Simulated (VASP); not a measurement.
A run of VASP 6.6.1:

INCAR

```
SYSTEM = In3B2H3
PREC = Accurate ; ENCUT = 500
EDIFF = 1E-6 ; ISMEAR = 0
SIGMA = 0.15 ; LREAL = .FALSE.
LASPH = .TRUE. ; NELM = 120
ALGO = Normal ; ISIF = 2
LWAVE = .FALSE. ; LCHARG = .TRUE.
GGA = PE ; LELF = .TRUE.
LVHAR = .TRUE. ; NBANDS = 34
GGA_COMPAT = .FALSE.
```

The input KPOINTS:

```
Automatic mesh
0
G
  3 3 2
  0 0 0
```

File POSCAR:

```
In3B2H3
1.0
    5.2976257826      0.0000000038      0.0000000000
   -2.6488128945      4.5878785056      0.0000000000
    0.0000000000      0.0000000000      6.9847312674
In B H
3 2 3
Direct
    0.0000000000      0.0000000000      0.5000000000
    0.3333333333      0.6666666667      0.5000000000
    0.6666666667      0.3333333333      0.5000000000
    0.0000000000      0.0000000000      0.1852293966
    0.0000000000      0.0000000000      0.8147706034
    0.3333333333      0.6666666667      0.0000000000
    0.6666666667      0.3333333333      0.0000000000
    0.0000000000      0.0000000000      0.0000000000
```

Potentials or basis: VASP PAW PBE potentials, release 64 (In_d, B, H).

The run is started by

```sh
$ cat potpaw_PBE.64/In_d/POTCAR potpaw_PBE.64/B/POTCAR potpaw_PBE.64/H/POTCAR > POTCAR
$ mpirun -np 1 vasp_std > vasp.out
```

Hardware: 1 thread of Intel Xeon 8259CL (shared host).

Task: Estimate the wall time of this run.

Result: It took 93 s on 1 thread of Intel Xeon 8259CL, with other jobs on the host, peak memory 0.28 GiB. Counts: scf iterations 15, k points 6.
